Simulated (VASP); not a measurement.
A run of VASP 6.6.1 is set up as follows.

File INCAR:

```
  PREC = Accurate
  ENCUT = 600
  EDIFF = 1E-6
  ISMEAR = 0
  SIGMA = 0.05
  LREAL = False
  LASPH = True
  NELM = 120
  ALGO = Normal
  ISIF = 2
  LWAVE = False
  LCHARG = False
  GGA = PE
  NBANDS = 14
  GGA_COMPAT = False
```

File KPOINTS:

```
regular mesh
0
Gamma
  6 6 6
```

Contents of POSCAR:

```
NaF
1.0
    0.0000000000      2.3233012604      2.3233012604
    2.3233012604      0.0000000000      2.3233012604
    2.3233012604      2.3233012604      0.0000000000
Na F
1 1
Direct
    0.0000000000      0.0000000000      0.0000000000
    0.5000000000      0.5000000000      0.5000000000
```

Potentials or basis: VASP PAW PBE potentials, release 64 (Na_pv, F).

The run is started by

```console
$ cat potpaw_PBE.64/Na_pv/POTCAR potpaw_PBE.64/F/POTCAR > POTCAR
$ mpirun -np 1 vasp_std > vasp.out
```

Task: What does it give for the pressure?

Result: 1.5 GPa.

Task: Estimate the band gap on the k mesh.

Result: 6.26 eV.

PBE gaps usually lie below the measured ones, often by a third to a half.

A run of the PBE single point behind this (2 atoms in its input) took 3.6 s on one MPI rank of AMD EPYC 9R45 (Zen 5). The host was shared with other jobs.
